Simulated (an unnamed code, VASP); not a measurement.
Two plane-wave programs on Rh

```xyz
3
Lattice="4.2515 0.0000 0.0000 -2.1257 3.6819 0.0000 0.0000 0.0000 2.6060" Properties=species:S:1:pos:R:3 pbc="T T T"
Rh    2.1257    3.6819    0.0000
Rh    0.0000    2.4546    1.3030
Rh    2.1257    1.2273    1.3030
```

Alike in both runs: task single point; functional LDA; k mesh 10 × 10 × 14; occupations fermi-dirac, width 0.1 eV; no spin polarisation.

|  | VASP | unnamed code |
| --- | --- | --- |
| version | VASP 6.6.1 | unnamed code |
| potentials or method | VASP PAW LDA potentials, release 64 (Rh_pv), cutoff 520 eV | plane waves (420 eV) with PAW, scalar-relativistic |
| valence electrons in the cell | 45 | 51 |

The unnamed code gave:

- pressure (GPa): 0.0
- traceless stress, the component that is largest in VASP (GPa): -0.40

Q: Estimate VASP's values.

A: Pressure (GPa): 0.9; traceless stress, the component that is largest in VASP (GPa): -0.54.

LDA's correlation is that of Perdew and Zunger in VASP and of Perdew and Wang (1992) in the unnamed code. VASP's potentials hold 45 valence electrons a cell and the unnamed code's 51, so a difference there can come from the potentials and not from the codes.

Run times:

|  | VASP | unnamed code |
| --- | --- | --- |
| wall time | not given | 3.2 s |
| run on | 1 core | 2 threads |
| processor | Intel Xeon Platinum 8559C (Emerald Rapids) | AMD EPYC 7R43 (Zen 3) |
| launch command | `mpirun -np 1 vasp_std > vasp.out` | not recorded |

Each time is that of a single run on a shared host, so it is rough. A run may also have computed things that aren't shown. The unnamed code was a development build.
